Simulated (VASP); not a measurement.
# Te2W in VASP: single point with LDA

Aim: the single point of Te2W with LDA.

Program: VASP 6.6.1. These are calculated values, not measurements. Logs are shortened: lines on timing, memory, paths and dates and some standing lists are left out, and cuts for length are marked.

### Step 1. The cell of the first run

The cell holds a slab with vacuum, 3 atoms: a = 3.415 Å, b = 3.415 Å, c = 25.120 Å, α = 90.00°, β = 90.00°, γ = 120.00°.

### Step 2. Single point, LDA

File INCAR:

```
SYSTEM = Te2W
PREC = Accurate ; ENCUT = 400
EDIFF = 1E-6 ; ISMEAR = 0
SIGMA = 0.04 ; LREAL = .FALSE.
LASPH = .TRUE. ; NELM = 120
ALGO = Normal ; ISIF = 2
LWAVE = .FALSE. ; LCHARG = .FALSE.
LDIPOL = .TRUE. ; IDIPOL = 3
DIPOL = 0.5 0.5 0.366 ; GGA = CA
NBANDS = 20 ; GGA_COMPAT = .FALSE.
NELMDL = -8
```

File KPOINTS:

```
Automatic mesh
0
G
  12 12 1
  0 0 0
```

File POSCAR:

```
Te2W
1.0
    3.4152025257      0.0000000000      0.0000000000
   -1.7076012628      2.9576521463      0.0000000000
    0.0000000000      0.0000000000     25.1200000000
Te W
2 1
Direct
    0.6666666667      0.3333333333      0.2929093967
    0.6666666667      0.3333333333      0.4382939133
    0.3333333333      0.6666666667      0.3655943616
```

Potentials or basis: VASP PAW LDA potentials, release 64 (Te, W_sv).

Started as:

```bash
$ cat potpaw_LDA.64/Te/POTCAR potpaw_LDA.64/W_sv/POTCAR > POTCAR
$ mpirun -np 1 vasp_std > vasp.out
```

OUTCAR:

```text
SYSTEM = Te2W
   PREC = Accurate
   ENCUT = 400
   EDIFF = 1E-6
   ISMEAR = 0
   LREAL = .FALSE.
   LASPH = .TRUE.
   NELM = 120
   ISIF = 2
   GGA = CA
   NELMDL = -8

 ion  position               nearest neighbor table
   1  0.667  0.333  0.293-   3 2.69   3 2.69   3 2.69   2 3.65
   2  0.667  0.333  0.438-   3 2.69   3 2.69   3 2.69   1 3.65
   3  0.333  0.667  0.366-   1 2.69   1 2.69   1 2.69   2 2.69   2 2.69   2 2.69

  LATTYP: Found a hexagonal cell.
 ALAT       =     3.4152025257
 C/A-ratio  =     7.3553471020

  Lattice vectors:

 A1 = (   3.4152025257,   0.0000000000,   0.0000000000)
 A2 = (  -1.7076012628,   2.9576521463,   0.0000000000)
 A3 = (   0.0000000000,   0.0000000000,  25.1200000000)

Analysis of symmetry for initial positions (statically):
=====================================================================
 Subroutine PRICEL returns:
 Original cell was already a primitive cell.

 Routine SETGRP: Setting up the symmetry group for a
 hexagonal supercell.

 Subroutine GETGRP returns: Found  6 space group operations
 (whereof  6 operations were pure point group operations)
 out of a pool of 24 trial point group operations.

The static configuration has the point symmetry C_3v.

Analysis of symmetry for dynamics (positions and initial velocities):
=====================================================================
 Subroutine PRICEL returns:
 Original cell was already a primitive cell.

 Routine SETGRP: Setting up the symmetry group for a
 hexagonal supercell.

 Subroutine GETGRP returns: Found  6 space group operations
 (whereof  6 operations were pure point group operations)
 out of a pool of 24 trial point group operations.

The dynamic configuration has the point symmetry C_3v.

 Subroutine INISYM returns: Found  6 space group operations
 (whereof  6 operations are pure point group operations),
 and found     1 'primitive' translations

----------------------------------------------------------------------------------------

                                     Primitive cell

  volume of cell :     253.7366

  direct lattice vectors                    reciprocal lattice vectors
     3.415202526  0.000000000  0.000000000     0.292808404  0.169053011  0.000000000
    -1.707601263  2.957652146  0.000000000     0.000000000  0.338106021  0.000000000
     0.000000000  0.000000000 25.120000000     0.000000000  0.000000000  0.039808917

  length of vectors
     3.415202526  3.415202526 25.120000000     0.338106021  0.338106021  0.039808917

  position of ions in fractional coordinates (direct lattice)
     0.666666667  0.333333333  0.292909397
     0.666666667  0.333333333  0.438293913
     0.333333333  0.666666667  0.365594362

  ion indices of the primitive-cell ions
   primitive index   ion index
                 1           1
                 2           2
                 3           3

----------------------------------------------------------------------------------------

 KPOINTS: Automatic mesh

Automatic generation of k-mesh.
 Grid dimensions read from file:
 generate k-points for:   12   12    1

 Generating k-lattice:

  Cartesian coordinates                     Fractional coordinates (reciprocal lattice)
     0.024400700  0.014087751  0.000000000     0.083333333  0.000000000  0.000000000
     0.000000000  0.028175502  0.000000000     0.000000000  0.083333333  0.000000000
     0.000000000  0.000000000  0.039808917     0.000000000  0.000000000  1.000000000

  Length of vectors
     0.028175502  0.028175502  0.039808917

  Shift w.r.t. Gamma in fractional coordinates (k-lattice)
     0.000000000  0.000000000  0.000000000

 Subroutine IBZKPT returns following result:
 ===========================================

 Found     19 irreducible k-points:

 Following reciprocal coordinates:
            Coordinates               Weight
  0.000000  0.000000  0.000000      1.000000
  0.083333  0.000000  0.000000      6.000000
  0.166667  0.000000  0.000000      6.000000
  0.250000  0.000000  0.000000      6.000000
  0.333333  0.000000  0.000000      6.000000
  0.416667 -0.000000  0.000000      6.000000
[... 11 lines left out ...]
  0.333333  0.250000  0.000000     12.000000
  0.333333  0.333333  0.000000      2.000000
   k-points           NKPTS =     19   k-points in BZ     NKDIM =     19   number of bands    NBANDS=     20
   number of dos      NEDOS =    301   number of ions     NIONS =      3
   total plane-waves  NPLWV =  96768
   dimension x,y,z NGX =    24 NGY =   24 NGZ =  168
   dimension x,y,z NGXF=    48 NGYF=   48 NGZF=  336
   ions per type =               2   1
   NGX,Y,Z   is equivalent  to a cutoff of  11.68, 11.68, 11.12 a.u.
   NGXF,Y,Z  is equivalent  to a cutoff of  23.37, 23.37, 22.24 a.u.
 SYSTEM =  Te2W
   PREC   = accura    normal or accurate (medium, high low for compatibility)
   ISTART =      0    job   : 0-new  1-cont  2-samecut
   ICHARG =      2    charge: 1-file 2-atom 10-const
   ISPIN  =      1    spin polarized calculation?
   LNONCOLLINEAR =      F non collinear calculations
   LSORBIT =      F    spin-orbit coupling
   LASPH  =      T    aspherical Exc in radial PAW
   ENCUT  =  400.0 eV  29.40 Ry    5.42 a.u.   5.57  5.57 40.96*2*pi/ulx,y,z
   NELM   =    120;   NELMIN=  2; NELMDL= -8     # of ELM steps
   EDIFF  = 0.1E-05   stopping-criterion for ELM
   LREAL  =      F    real-space projection
   EDIFFG = 0.1E-04   stopping-criterion for IOM
   NSW    =      0    number of steps for IOM
   IBRION =     -1    ionic relax: 0-MD 1-quasi-New 2-CG
   NFREE  =      0    steps in history (QN), initial steepest desc. (CG)
   ISIF   =      2    stress and relaxation
   ISYM   =      2    0-nonsym 1-usesym 2-fastsym
   POTIM  = 0.5000    time-step for ionic-motion
   TEBEG  =    0.0;   TEEND  =   0.0 temperature during run
   PSTRESS=    0.0 pullay stress
   NELECT =      26.0000    total number of electrons
   NUPDOWN=      -1.0000    fix difference up-down
   EMIN   =  10.00;   EMAX   =-10.00  energy-range for DOS
   EFERMI =   0.00;   METHOD = LEGACY
   ISMEAR =     0;   SIGMA  =   0.04  broadening in eV -4-tet -1-fermi 0-gaus
   EFERMI_NEDOS =   21; number of points for ismear=-14 and -15
   IALGO  =     38    algorithm
   IMIX   =      4    mixing-type and parameters
     AMIX     =   0.40;   BMIX     =  1.00
     AMIX_MAG =   1.60;   BMIX_MAG =  1.00
  volume/ion in A,a.u.               =      84.58       570.77
  Fermi-wavevector in a.u.,A,eV,Ry     =   0.766075  1.447673  7.984873  0.586872
  Thomas-Fermi vector in A             =   1.866335
   LORBIT       =      0    0 simple, 1 ext, 2 COOP (PROOUT), +10 PAW based schemes
   GGA     = CA    functional components
   LHFCALC =     F    Hartree Fock is set to
   AEXX    =    0.0000 exact exchange contribution
   IVDW    =     0    specifies the selected vdW correction
   LEPSILON=     F    determine dielectric tensor
   LRPA    =     F    only Hartree local field effects (RPA)
 non-spin polarized calculation
 Gauss-broadening in eV      SIGMA  =   0.04
  energy-cutoff  :      400.00
  volume of cell :      253.74
 maximum number of plane-waves:      4689
 NGX is ok and might be reduce to    24
   NGX = 11   NGY = 11   NGZ = 81

 dipolmoment           0.000000      0.000000      0.000004 electrons x Angstroem

 number of electron      25.9999999 magnetization

 dipolmoment           0.000000      0.000000     -0.000025 electrons x Angstroem

 Free energy of the ion-electron system (eV)
  ---------------------------------------------------
  ext. energy  EPLUGINS =         0.00000000
  ---------------------------------------------------
  free energy    TOTEN  =       -21.84763404 eV

  energy without entropy =      -21.84763404  energy(sigma->0) =      -21.84763404

 E-fermi :  -0.9386     XC(G=0):  -3.5467

 val. band max:       -1.1826576445   @ k =   0.3333   0.3333   0.0000
 cond. band min:       0.1236506830   @ k =   0.1667   0.1667   0.0000
 fundamental gap:      1.3063083275
 Fermi energy:        -0.9386471263

 k-point     1 :       0.0000    0.0000    0.0000
  band No.  band energies     occupation
      1     -74.4843      2.00000
      2     -39.0494      2.00000
      3     -38.8936      2.00000
      4     -38.8936      2.00000
      5     -14.6583      2.00000
      6     -13.4665      2.00000
[... 12 lines left out ...]
     19       3.2570      0.00000
     20       3.8651      0.00000

 k-point     2 :       0.0833    0.0000    0.0000
  band No.  band energies     occupation
      1     -74.4839      2.00000
      2     -39.0472      2.00000
      3     -38.9043      2.00000
      4     -38.8961      2.00000
      5     -14.5424      2.00000
      6     -13.3896      2.00000
[... 12 lines left out ...]
     19       3.3896      0.00000
     20       3.9983      0.00000

 k-point     3 :       0.1667    0.0000    0.0000
  band No.  band energies     occupation
      1     -74.4827      2.00000
      2     -39.0412      2.00000
      3     -38.9335      2.00000
      4     -38.9030      2.00000
      5     -14.2038      2.00000
      6     -13.1653      2.00000
[... 12 lines left out ...]
     19       3.7661      0.00000
     20       4.3469      0.00000

 k-point     4 :       0.2500    0.0000    0.0000
  band No.  band energies     occupation
      1     -74.4812      2.00000
      2     -39.0329      2.00000
      3     -38.9730      2.00000
      4     -38.9124      2.00000
      5     -13.6734      2.00000
      6     -12.8168      2.00000
[... 314 lines left out ...]
 k-point    18 :       0.3333    0.2500    0.0000
  band No.  band energies     occupation
      1     -74.4775      2.00000
      2     -39.0241      2.00000
      3     -39.0134      2.00000
      4     -38.9765      2.00000
      5     -11.8201      2.00000
      6     -11.6534      2.00000
[... 12 lines left out ...]
     19       4.7016      0.00000
     20       5.8410      0.00000

 k-point    19 :       0.3333    0.3333    0.0000
  band No.  band energies     occupation
      1     -74.4773      2.00000
      2     -39.0123      2.00000
      3     -39.0119      2.00000
      4     -38.9953      2.00000
      5     -11.6796      2.00000
      6     -11.5649      2.00000
[... 12 lines left out ...]
     19       4.1150      0.00000
     20       5.8715      0.00000

------------------------ aborting loop because EDIFF is reached ----------------------------------------

 vacuum level on the upper side and lower side of the slab       (xc-potential included)        -0.008        -0.007

  FORCE on cell =-STRESS in cart. coord.  units (eV):
  Direction    XX          YY          ZZ          XY          YZ          ZX
  --------------------------------------------------------------------------------------
  -------------------------------------------------------------------------------------
  Total        1.4328837      1.4328837      0.2235476      0.0000000      0.0000000     -0.0000000
  in kB        9.0477029      9.0477029      1.4115540      0.0000000      0.0000000     -0.0000000
  external PRESSURE =       6.5023199 kB  Pullay stress =       0.0000000 kB

 VOLUME and BASIS-vectors are now :
 -----------------------------------------------------------------------------
  energy-cutoff  :      400.00
  volume of cell :      253.74
      direct lattice vectors                 reciprocal lattice vectors
     3.415202526  0.000000000  0.000000000     0.292808404  0.169053011  0.000000000
    -1.707601263  2.957652146  0.000000000     0.000000000  0.338106021  0.000000000
     0.000000000  0.000000000 25.120000000     0.000000000  0.000000000  0.039808917

 POSITION                                       TOTAL-FORCE (eV/Angst)
 -----------------------------------------------------------------------------------
      1.70760      0.98588      7.35788         0.000000      0.000000     -0.068471
      1.70760      0.98588     11.00994         0.000000     -0.000000      0.064200
     -0.00000      1.97177      9.18373        -0.000000      0.000000      0.004271
 -----------------------------------------------------------------------------------
    total drift:                                0.000000     -0.000000     -0.000774

  FREE ENERGIE OF THE ION-ELECTRON SYSTEM (eV)
  ---------------------------------------------------
  free  energy   TOTEN  =       -21.8476340408 eV

  energy  without entropy=      -21.8476340408  energy(sigma->0) =      -21.84763404

 vacuum level on the upper side and lower side of the slab         3.745         3.745
```

Run time: 1.8 min. Hardware: 1 thread of Intel Xeon (Emerald Rapids), shared host; peak memory 0.27 GiB.

What came out:

```
Free energy            : -21.8476 eV
Largest force          : 0.068 eV/Å
Band gap on the k mesh : 1.31 eV (least direct gap 1.46 eV)
```

Forces on the atoms (eV/Å):
```
Te   0.000  0.000 -0.068
Te   0.000  0.000  0.064
W    0.000  0.000  0.004
```

Levels at points of the mesh, in eV from the valence-band top:
| k point | band 9 | band 10 | band 11 | band 12 | band 13 | band 14 | band 15 | band 16 | band 17 | band 18 |
| --- | --- | --- | --- | --- | --- | --- | --- | --- | --- | --- |
| (0.00, 0.00, 0.00) | -1.68 | -1.68 | -0.83 | -0.70 | -0.70 | 3.56 | 3.56 | 3.86 | 3.86 | 4.09 |
| (0.50, 0.00, 0.00) | -3.71 | -2.42 | -1.98 | -1.03 | -0.18 | 2.13 | 2.20 | 3.29 | 3.55 | 4.27 |

Caveat: spin-orbit coupling is left out, which moves the levels of the heavy elements.
